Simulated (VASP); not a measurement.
# CrCo2 (P4/nmm) in VASP: single point with PBE

Aim: the single point of CrCo2 with PBE.

All numbers are computed with VASP 6.6.1; they aren't measurements. Logs are shortened: lines on timing, memory, paths and dates and some standing lists are left out, and cuts for length are marked.

**1. The cell of the first run**

It takes space group P4/nmm (No. 129, tetragonal). Conventional cell: a = 3.477 Å, b = 3.477 Å, c = 5.595 Å, α = 90.00°, β = 90.00°, γ = 90.00°. Cr (site symmetry 4mm) has 9 Co at 2.12 to 2.51 Å within 2.8 Å. Co (site symmetry -4m2) has 8 Co at 2.41 to 2.46 Å and 4 Cr at 2.51 Å within 3.2 Å. Within 2.8 Å of Co (site symmetry 4mm) lie 5 Cr at 2.12 to 2.46 Å and 4 Co at 2.41 Å.

**2. Single point, PBE**

INCAR

```
ALGO = Normal
EDIFF = 1E-6
ENCUT = 700
GGA = PE
GGA_COMPAT = False
ISIF = 2
ISMEAR = 0
LASPH = True
LCHARG = True
LELF = True
LREAL = False
LVHAR = True
LWAVE = False
NBANDS = 57
NELM = 120
PREC = Accurate
SIGMA = 0.1
```

KPOINTS

```
k-points
0
Gamma
  6 6 4
```

POSCAR

```
CrCo2
1.0
    3.4769298417      0.0000000000      0.0000000000
    0.0000000000      3.4769298417      0.0000000000
    0.0000000000      0.0000000000      5.5952283310
Cr Co
2 4
Direct
    0.0000000000      0.5000000000      0.6771919259
    0.5000000000      0.0000000000      0.3228080741
    0.0000000000      0.0000000000      0.0000000000
    0.5000000000      0.5000000000      0.0000000000
    0.0000000000      0.5000000000      0.2974635148
    0.5000000000      0.0000000000      0.7025364852
```

Potentials or basis: VASP PAW PBE potentials, release 64 (Cr_sv, Co_sv).

The run is started by

```console
$ cat potpaw_PBE.64/Cr_sv/POTCAR potpaw_PBE.64/Co_sv/POTCAR > POTCAR
$ mpirun -np 1 vasp_std > vasp.out
```

OUTCAR:

```text
EDIFF = 1E-6
   ENCUT = 700
   GGA = PE
   ISIF = 2
   ISMEAR = 0
   LASPH = True
   LREAL = False
   NELM = 120
   PREC = Accurate

 ion  position               nearest neighbor table
   1  0.000  0.500  0.677-   5 2.12   6 2.46   6 2.46   6 2.46   6 2.46   3 2.51   4 2.51   4 2.51
                             3 2.51
   2  0.500  0.000  0.323-   6 2.12   5 2.46   5 2.46   5 2.46   5 2.46   3 2.51   3 2.51   4 2.51
                             4 2.51
   3  0.000  0.000  0.000-   5 2.41   6 2.41   5 2.41   6 2.41   4 2.46   4 2.46   4 2.46   4 2.46
                             2 2.51   1 2.51   2 2.51   1 2.51
   4  0.500  0.500  0.000-   5 2.41   6 2.41   6 2.41   5 2.41   3 2.46   3 2.46   3 2.46   3 2.46
                             1 2.51   2 2.51   2 2.51   1 2.51
   5  0.000  0.500  0.297-   1 2.12   3 2.41   4 2.41   3 2.41   4 2.41   2 2.46   2 2.46   2 2.46
                             2 2.46
   6  0.500  0.000  0.703-   2 2.12   3 2.41   4 2.41   4 2.41   3 2.41   1 2.46   1 2.46   1 2.46
                             1 2.46

  LATTYP: Found a simple tetragonal cell.
 ALAT       =     3.4769298417
 C/A-ratio  =     1.6092439554

  Lattice vectors:

 A1 = (   3.4769298417,   0.0000000000,   0.0000000000)
 A2 = (   0.0000000000,   3.4769298417,   0.0000000000)
 A3 = (   0.0000000000,   0.0000000000,   5.5952283310)

Analysis of symmetry for initial positions (statically):
=====================================================================
 Subroutine PRICEL returns:
 Original cell was already a primitive cell.

 Routine SETGRP: Setting up the symmetry group for a
 simple tetragonal supercell.

 Subroutine GETGRP returns: Found 16 space group operations
 (whereof  8 operations were pure point group operations)
 out of a pool of 16 trial point group operations.

The static configuration has the point symmetry D_2d.
 The point group associated with its full space group is D_4h.

Analysis of symmetry for dynamics (positions and initial velocities):
=====================================================================
 Subroutine PRICEL returns:
 Original cell was already a primitive cell.

 Routine SETGRP: Setting up the symmetry group for a
 simple tetragonal supercell.

 Subroutine GETGRP returns: Found 16 space group operations
 (whereof  8 operations were pure point group operations)
 out of a pool of 16 trial point group operations.

The dynamic configuration has the point symmetry D_2d.
[... 103 lines left out ...]
   LNONCOLLINEAR =      F non collinear calculations
   LSORBIT =      F    spin-orbit coupling
   LASPH  =      T    aspherical Exc in radial PAW
   ENCUT  =  700.0 eV  51.45 Ry    7.17 a.u.   7.50  7.50 12.07*2*pi/ulx,y,z
   NELM   =    120;   NELMIN=  2; NELMDL= -5     # of ELM steps
   EDIFF  = 0.1E-05   stopping-criterion for ELM
   LREAL  =      F    real-space projection
   EDIFFG = 0.1E-04   stopping-criterion for IOM
   NSW    =      0    number of steps for IOM
   IBRION =     -1    ionic relax: 0-MD 1-quasi-New 2-CG
   NFREE  =      0    steps in history (QN), initial steepest desc. (CG)
   ISIF   =      2    stress and relaxation
   ISYM   =      2    0-nonsym 1-usesym 2-fastsym
   POTIM  = 0.5000    time-step for ionic-motion
   TEBEG  =    0.0;   TEEND  =   0.0 temperature during run
   PSTRESS=    0.0 pullay stress
   NELECT =      96.0000    total number of electrons
   NUPDOWN=      -1.0000    fix difference up-down
   EMIN   =  10.00;   EMAX   =-10.00  energy-range for DOS
   EFERMI =   0.00;   METHOD = LEGACY
   ISMEAR =     0;   SIGMA  =   0.10  broadening in eV -4-tet -1-fermi 0-gaus
   EFERMI_NEDOS =   21; number of points for ismear=-14 and -15
   IALGO  =     38    algorithm
   IMIX   =      4    mixing-type and parameters
     AMIX     =   0.40;   BMIX     =  1.00
     AMIX_MAG =   1.60;   BMIX_MAG =  1.00
  volume/ion in A,a.u.               =      11.27        76.08
  Fermi-wavevector in a.u.,A,eV,Ry     =   1.839764  3.476649 46.052048  3.384730
  Thomas-Fermi vector in A             =   2.892244
   LORBIT       =      0    0 simple, 1 ext, 2 COOP (PROOUT), +10 PAW based schemes
   GGA     = PE    functional components
   LHFCALC =     F    Hartree Fock is set to
   AEXX    =    0.0000 exact exchange contribution
   IVDW    =     0    specifies the selected vdW correction
   LEPSILON=     F    determine dielectric tensor
   LRPA    =     F    only Hartree local field effects (RPA)
 non-spin polarized calculation
 Gauss-broadening in eV      SIGMA  =   0.10
  energy-cutoff  :      700.00
  volume of cell :       67.64
 maximum number of plane-waves:      2874
   NGX = 15   NGY = 15   NGZ = 25

 number of electron      95.9999998 magnetization

 Free energy of the ion-electron system (eV)
  ---------------------------------------------------
  ext. energy  EPLUGINS =         0.00000000
  ---------------------------------------------------
  free energy    TOTEN  =       -45.73542737 eV

  energy without entropy =      -45.68391732  energy(sigma->0) =      -45.70967234

 E-fermi :  12.3949     XC(G=0): -13.6811

 val. band max:       12.3920713088   @ k =   0.0000   0.0000   0.0000
 cond. band min:      12.3951225807   @ k =   0.3333   0.3333   0.0000
 fundamental gap:      0.0030512720
 Fermi energy:        12.3948599119

 k-point     1 :       0.0000    0.0000    0.0000
  band No.  band energies     occupation
      1     -82.6829      2.00000
      2     -82.6771      2.00000
      3     -82.5248      2.00000
      4     -82.4868      2.00000
      5     -59.4587      2.00000
      6     -59.4516      2.00000
[... 1429 lines left out ...]
     56      13.4528      0.00000
     57      14.1833      0.00000

 [... further k-points ...]
[... 5 lines left out ...]
  --------------------------------------------------------------------------------------
  -------------------------------------------------------------------------------------
  Total       -0.4726089     -0.4726089     -0.3239285      0.0000000      0.0000000      0.0000000
  in kB      -11.1944520    -11.1944520     -7.6727322      0.0000000      0.0000000      0.0000000
  external PRESSURE =     -10.0205454 kB  Pullay stress =       0.0000000 kB

 VOLUME and BASIS-vectors are now :
 -----------------------------------------------------------------------------
  energy-cutoff  :      700.00
  volume of cell :       67.64
      direct lattice vectors                 reciprocal lattice vectors
     3.476929842  0.000000000  0.000000000     0.287610060  0.000000000  0.000000000
     0.000000000  3.476929842  0.000000000     0.000000000  0.287610060  0.000000000
     0.000000000  0.000000000  5.595228331     0.000000000  0.000000000  0.178723716

 POSITION                                       TOTAL-FORCE (eV/Angst)
 -----------------------------------------------------------------------------------
      0.00000      1.73846      3.78904        -0.000000      0.000000      0.031918
      1.73846      0.00000      1.80618         0.000000     -0.000000     -0.031918
      0.00000      0.00000      0.00000         0.000000      0.000000      0.000000
      1.73846      1.73846      0.00000         0.000000     -0.000000      0.000000
      0.00000      1.73846      1.66438         0.000000     -0.000000     -0.015120
      1.73846      0.00000      3.93085        -0.000000     -0.000000      0.015120
 -----------------------------------------------------------------------------------
    total drift:                                0.000000      0.000000      0.000000

  FREE ENERGIE OF THE ION-ELECTRON SYSTEM (eV)
  ---------------------------------------------------
  free  energy   TOTEN  =       -45.7354273655 eV

  energy  without entropy=      -45.6839173184  energy(sigma->0) =      -45.70967234
```

OSZICAR:

```text
N       E                     dE             d eps       ncg     rms          rms(c)
DAV:   1     0.283865230224E+04    0.28387E+04   -0.56002E+04  4380   0.656E+03
[... 13 lines left out ...]
DAV:  15    -0.457358032399E+02    0.31613E-03   -0.83681E-03  6808   0.850E-01    0.556E-01
DAV:  16    -0.457353877649E+02    0.41548E-03   -0.24788E-03  6832   0.577E-01    0.136E-01
DAV:  17    -0.457354245678E+02   -0.36803E-04   -0.70532E-04  6824   0.244E-01    0.912E-02
DAV:  18    -0.457354350072E+02   -0.10439E-04   -0.14771E-04  6831   0.898E-02    0.781E-02
DAV:  19    -0.457354302977E+02    0.47094E-05   -0.51807E-05  5224   0.747E-02    0.494E-02
DAV:  20    -0.457354267450E+02    0.35528E-05   -0.27116E-05  5213   0.635E-02    0.120E-02
DAV:  21    -0.457354273655E+02   -0.62053E-06   -0.85339E-06  3340   0.229E-02
   1 F= -.45735427E+02 E0= -.45709672E+02  d E =-.515100E-01
```

stdout:

```text
POSCAR found type information on POSCAR CrCo
 POSCAR found :  2 types and       6 ions
 scaLAPACK will be used
 LDA part: xc-table for (Slater+PW92), standard interpolation
 POSCAR, INCAR and KPOINTS ok, starting setup
 FFT: planning ... GRIDC
 FFT: planning ... GRID_SOFT
 FFT: planning ... GRID
 WAVECAR not read
 entering main loop
```

It took 3.4 min on 1 thread of Intel Xeon 6975P-C (Granite Rapids), shared host; peak memory 0.28 GiB.

Results:

- Free energy: -45.7354 eV
- Pressure: -1.0 GPa
- Largest force: 0.032 eV/Å
- Band gap on the k mesh: zero (bands 48 and 49 overlap by 0.95 eV)

Forces in eV/Å, atoms in the order of the input:
```
Cr   0.000  0.000  0.032
Cr   0.000  0.000 -0.032
Co   0.000  0.000  0.000
Co   0.000  0.000  0.000
Co   0.000  0.000 -0.015
Co   0.000  0.000  0.015
```

Caveat: the run has no spin polarisation. Spin polarisation is off, so any magnetic state and its effect on volume and gap are missing.
